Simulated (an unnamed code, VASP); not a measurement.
One calculation of WC, two programs

```xyz
2
Lattice="2.9121 0.0000 0.0000 -1.4560 2.5219 0.0000 0.0000 0.0000 2.8362" Properties=species:S:1:pos:R:3 pbc="T T T"
W     0.0000    0.0000    0.0000
C     1.4560    0.8406    1.4181
```

Alike in both runs: task single point; functional r2SCAN; k mesh 24 × 24 × 18; occupations gaussian, width 0.1 eV; no spin polarisation.

```csv
,VASP,unnamed code
version,VASP 6.6.1,unnamed code
potentials or method,"VASP PAW PBE potentials, release 64 (W_sv, C)","scalar-relativistic, plane waves, PAW"
plane-wave cutoff (eV),520,500
valence electrons in the cell,18,18
```

```csv
,VASP,unnamed code,unnamed code less VASP
gap on the k mesh at the Fermi level (eV),none,none,-
pressure (GPa),1.9,0.0,-1.92
"traceless stress, the component that is largest in VASP (GPa)",0.06,-0.16,-0.215
```

VASP's potentials were made for PBE, not for r2SCAN. A gap of «none» marks a metal or a gap that the smearing closes.

Spin-orbit coupling is off throughout.

Time and hardware:

|  | VASP | unnamed code |
| --- | --- | --- |
| wall time | not given | 32 s |
| run on | 1 core | 1 thread |
| processor | AMD EPYC 9R45 (Zen 5) | Arm Neoverse V2 |
| launch command | `mpirun -np 1 vasp_std > vasp.out` | `dft run input.yaml --threads 1 --pin off --max-ram 2560MiB --backend cpu --events-out ev --progress --plain --runs-dir out` |

Each run was timed once on a host shared with other jobs, which can slow it. A run may also have computed things that aren't shown. The unnamed code was a development build.
